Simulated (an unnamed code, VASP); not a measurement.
**One calculation of Rh, two programs**

```
Rh
1.0
     0.00000    1.90155    1.90155
     1.90155    0.00000    1.90155
     1.90155    1.90155    0.00000
Rh
1
Direct
  0.00000 0.00000 0.00000
```

Alike in both runs: task relaxation of cell and atoms; functional LDA; k mesh 8 × 8 × 8; occupations gaussian, width 0.1 eV; no spin polarisation.

```csv
,VASP,unnamed code
version,VASP 6.6.1,unnamed code
potentials or method,"VASP PAW LDA potentials, release 64 (Rh_pv), cutoff 500 eV","scalar-relativistic, plane waves, PAW"
valence electrons in the cell,15,17
```

|  | VASP | unnamed code | unnamed code less VASP |
| --- | --- | --- | --- |
| gap on the k mesh at the Fermi level, each at its own relaxed structure (eV) | none | none | - |
| relaxed volume (Å³/atom) | 13.32 | 13.27 | -0.049 |
| relaxed cell length with the largest relative difference (Å) | 2.661 | 2.657 | -0.0033 |

LDA's correlation is that of Perdew and Zunger in VASP and of Perdew and Wang (1992) in the unnamed code. A gap of «none» marks a metal or a gap that the smearing closes. VASP's potentials hold 15 valence electrons a cell and the unnamed code's 17, so a difference there can come from the potentials and not from the codes.

Time and hardware:

|  | VASP | unnamed code |
| --- | --- | --- |
| wall time | not given | 1.6 s |
| run on | 1 core | 2 threads |
| processor | Intel Xeon Platinum 8259CL (Skylake/Cascade Lake) | Arm Neoverse V1 |
| launch command | `mpirun -np 1 vasp_std > vasp.out` | `dft run input.yaml --threads 2 --pin off --max-ram 4096MiB --backend cpu --events-out ev --progress --plain --runs-dir out` |

Each time is that of a single run on a host shared with other jobs, which can slow it. The unnamed code's time covers its whole relaxation, of 5 steps. The unnamed code was a development build. These times show the scale of the cost.
